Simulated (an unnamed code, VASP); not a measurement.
**One calculation of Al3GaN4, two programs**

Contents of INCAR:

```
PREC = Accurate ; ENCUT = 520
EDIFF = 1E-7 ; ISMEAR = 0
SIGMA = 0.1 ; LREAL = False
LASPH = True ; NELM = 150
ALGO = Normal ; ISIF = 2
LWAVE = False ; LCHARG = True
ISPIN = 2 ; MAGMOM = 0 0 0 0 1 1 1 1
LORBIT = 11 ; GGA = PE
LELF = True ; LVHAR = True
NBANDS = 35
```

File KPOINTS:

```
regular mesh
0
Gamma
  6 6 2
```

The input POSCAR:

```
Al3GaN4
1.0
    3.3522266300      0.0000000000      0.0000000000
    0.0000000000      3.3522266300      0.0000000000
    0.0000000000      0.0000000000      9.4815287300
Al Ga N
3 1 4
Direct
    0.0000000000      0.0000000000      0.0000000000
    0.5000000000      0.5000000000      0.2500000000
    0.5000000000      0.5000000000      0.7500000000
    0.0000000000      0.0000000000      0.5000000000
    0.0000000000      0.0000000000      0.7500000000
    0.5000000000      0.5000000000      0.0000000000
    0.0000000000      0.0000000000      0.2500000000
    0.5000000000      0.5000000000      0.5000000000
```

Input for the unnamed code:

```yaml
crystal:
  lattice:
    - [3.35222663, 0.0, 0.0]
    - [0.0, 3.35222663, 0.0]
    - [0.0, 0.0, 9.48152873]
  atoms:
    - { symbol: Al, position: [0.0, 0.0, 0.0] }
    - { symbol: Al, position: [0.5, 0.5, 0.25] }
    - { symbol: Al, position: [0.5, 0.5, 0.75] }
    - { symbol: Ga, position: [0.0, 0.0, 0.5] }
    - { symbol: "N", position: [0.0, 0.0, 0.75], spin: 1.0 }
    - { symbol: "N", position: [0.5, 0.5, 0.0], spin: 1.0 }
    - { symbol: "N", position: [0.0, 0.0, 0.25], spin: 1.0 }
    - { symbol: "N", position: [0.5, 0.5, 0.5], spin: 1.0 }
basis:
  ecutwfc: 420
kpoints:
  mp_grid: { grid: [6, 6, 2] }
hamiltonian:
  xc: pbe
scf:
  occupations: { method: gaussian, width: 0.1 }
  lower_state_search: "off"
output:
  forces: true
  stress: true
  eigenvalues: true
  populations: true
magnetization:
  spin_polarized: true
```

Alike in both runs: task single point; functional PBE; k mesh 6 × 6 × 2; occupations gaussian, width 0.1 eV; collinear spin.

|  | VASP | unnamed code |
| --- | --- | --- |
| version | VASP 6.6.1 | unnamed code |
| potentials or method | VASP PAW PBE potentials, release 64 (Al, Ga_d, N), cutoff 520 eV | scalar-relativistic, plane waves, PAW |
| valence electrons in the cell | 42 | 42 |

VASP gave:

| Quantity | Value |
| --- | --- |
| gap on the k mesh at the Fermi level (eV) | none |
| rms of the force components (eV/Å) | 0.123 |
| net moment per atom (μB) | 0.00 |

Problem. Which values does the unnamed code return?

Solution. gap on the k mesh at the Fermi level (eV): none; rms of the force components (eV/Å): 0.121; net moment per atom (μB): 0.00.

Atom by atom the forces differ by 0.002 eV/Å (rms over components). A gap of «none» marks a metal or a gap that the smearing closes. The unnamed code's warnings: seeded moment not kept.

Time and hardware:

- unnamed code: 27 s of wall time on 1 thread of an Intel Xeon at 2.5 GHz (Skylake/Cascade Lake), started by `dft run input.yaml --threads 1 --pin off --max-ram 2560MiB --backend cpu --events-out ev --progress --plain --runs-dir out`.

Each run was timed once on a host shared with other jobs, which can slow it. A time includes anything else that the run computed. The unnamed code was a development build. These times show the scale of the cost.
